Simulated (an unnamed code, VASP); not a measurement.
Na: VASP beside the unnamed code

The input INCAR:

```
PREC     = Accurate       # precision mode
ENCUT    = 520            # plane-wave cutoff, eV
EDIFF    = 1E-7           # SCF threshold, eV
ISMEAR   = 0              # smearing method
SIGMA    = 0.15           # smearing width, eV
LREAL    = F              # projectors in reciprocal space
LASPH    = T              # aspherical terms in the spheres
NELM     = 100            # most SCF steps
ALGO     = Fast           # electronic algorithm
ISIF     = 2              # what is computed and relaxed
LWAVE    = F              # write WAVECAR
LCHARG   = T              # write CHGCAR
GGA      = PS             # functional
LELF     = T              # ELF
LVHAR    = T            
NBANDS   = 10             # bands
```

KPOINTS

```
Automatic mesh
0
Gamma
  18 18 18
```

File POSCAR:

```
Na
1.0
   -2.3471440430      2.1236065151      2.1236065151
    2.1236065151     -2.3471440430      2.1236065151
    2.1236065151      2.1236065151     -2.3471440430
Na
1
Direct
    0.0000000000      0.0000000000      0.0000000000
```

Input for the unnamed code:

```yaml
crystal:
  lattice:
    - [-2.347144043, 2.1236065151, 2.1236065151]
    - [2.1236065151, -2.347144043, 2.1236065151]
    - [2.1236065151, 2.1236065151, -2.347144043]
  atoms:
    - { symbol: Na, position: [0.0, 0.0, 0.0] }
basis:
  ecutwfc: 420
kpoints:
  mp_grid: { grid: [18, 18, 18] }
hamiltonian:
  xc: pbesol
scf:
  occupations: { method: gaussian, width: 0.15 }
output:
  forces: true
  stress: true
  eigenvalues: true
```

Alike in both runs: task single point; functional PBEsol; k mesh 18 × 18 × 18; occupations gaussian, width 0.15 eV; no spin polarisation.

|  | VASP | unnamed code |
| --- | --- | --- |
| version | VASP 6.6.1 | unnamed code |
| potentials or method | VASP PAW PBE potentials, release 64 (Na_pv) | scalar-relativistic, plane waves, PAW |
| plane-wave cutoff (eV) | 520 | 420 |
| valence electrons in the cell | 7 | 9 |

|  | VASP | unnamed code | unnamed code less VASP |
| --- | --- | --- | --- |
| gap on the k mesh at the Fermi level (eV) | none | none | - |
| pressure (GPa) | -0.2 | -0.2 | +0.01 |
| traceless stress, the component that is largest in VASP (GPa) | 0.83 | 0.83 | -0.001 |

VASP's potentials were made for PBE, not for PBEsol. A gap of «none» marks a metal or a gap that the smearing closes. VASP's potentials hold 7 valence electrons a cell and the unnamed code's 9, so a difference there can come from the potentials and not from the codes.

Cost of the runs:

- unnamed code: 7.1 s of wall time on 1 thread of an Arm Neoverse V2, started by `dft run input.yaml --threads 1 --pin off --max-ram 2560MiB --backend cpu --events-out ev --progress --plain --runs-dir out`.

Each run was timed once on a shared host, so it is rough. A time includes anything else that the run computed. The unnamed code was a development build.
